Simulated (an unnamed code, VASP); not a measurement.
**Ir in VASP and in the unnamed code**

```
Ir
1.0
     0.00000    1.91970    1.91970
     1.91970    0.00000    1.91970
     1.91970    1.91970    0.00000
Ir
1
Direct
  0.00000 0.00000 0.00000
```

Alike in both runs: task relaxation of cell and atoms; functional LDA; k mesh 14 × 14 × 14; occupations fermi-dirac, width 0.05 eV; collinear spin.

```csv
,VASP,unnamed code
version,VASP 6.6.1,unnamed code
potentials or method,"VASP PAW LDA potentials, release 64 (Ir), cutoff 600 eV","plane waves (420 eV) with PAW, scalar-relativistic"
valence electrons in the cell,9,17
```

The unnamed code gave:

| Item | Value |
| --- | --- |
| net moment per atom (μB) | 0.00 |
| relaxed volume (Å³/atom) | 13.84 |
| relaxed cell length with the largest relative difference (Å) | 2.695 |

Q: What did VASP give for the same quantities?

A: net moment per atom (μB): 0.00; relaxed volume (Å³/atom): 13.94; relaxed cell length with the largest relative difference (Å): 2.701.

LDA's correlation is that of Perdew and Zunger in VASP and of Perdew and Wang (1992) in the unnamed code. VASP's potentials hold 9 valence electrons a cell and the unnamed code's 17, so a difference there can come from the potentials and not from the codes. The unnamed code's warnings: seeded moment not kept.

Spin-orbit coupling is off throughout.
